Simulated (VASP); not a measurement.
Set up this calculation in VASP 6.6.1, as the native input.

```
Task                   : relaxation of cell and atoms
Functional             : LDA
Potentials or basis    : VASP PAW LDA potentials, release 64 (Pt)
Cutoff                 : 500 eV
k mesh                 : 14 × 14 × 14
Occupations            : gaussian, width 0.1 eV
Spin                   : no spin polarisation
Dipole correction      : no
Further INCAR settings : ALGO = Normal; EDIFF = 1e-07; IBRION = 2; EDIFFG = -0.002; NSW = 100; ISIF = 3
```

The structure of Pt lies in POSCAR:

```
Pt
1.0
   -1.5570610896      1.5570610896      1.5570610896
    1.5570610896     -1.5570610896      1.5570610896
    1.5570610896      1.5570610896     -1.5570610896
Pt
1
Direct
    0.0000000000      0.0000000000      0.0000000000
```

This isn't the form of Pt at room conditions, which is fcc.

The input as run:

INCAR

```
SYSTEM = Pt
PREC = Accurate
ENCUT = 500
EDIFF = 1E-7
ISMEAR = 0
SIGMA = 0.1
LREAL = .FALSE.
LASPH = .TRUE.
NELM = 120
ALGO = Normal
ISIF = 3
LWAVE = .FALSE.
LCHARG = .FALSE.
GGA = CA
IBRION = 2
NSW = 100
EDIFFG = -0.002
GGA_COMPAT = .FALSE.
NELMIN = 4
```

KPOINTS

```
regular mesh
0
G
  14 14 14
  0 0 0
```

Potentials or basis: VASP PAW LDA potentials, release 64 (Pt).

Launch:

```bash
$ cat potpaw_LDA.64/Pt/POTCAR > POTCAR
$ mpirun -np 1 vasp_std > vasp.out
```

Results of the run:

```
Relaxed volume                        : 14.96 Å³/atom
Relaxed cell                          : a = 2.689 Å, b = 2.689 Å, c = 2.689 Å, α = 109.47°, β = 109.47°, γ = 109.47°
Space group after relaxing (to 0.1 Å) : Im-3m (No. 229)
Energy gained by relaxing             : 1.1 meV/atom
Ionic steps                           : 4
Pressure after relaxing               : 0.0 GPa
Band gap on the k mesh                : zero (bands 5 and 6 overlap by 2.38 eV)
```

Caveat: spin-orbit coupling is left out, which moves the levels of the heavy elements.

Run time: 26 s on 1 thread of Intel(R) Xeon(R) Processor (Emerald Rapids), with other jobs on the host, peak memory 0.14 GiB.
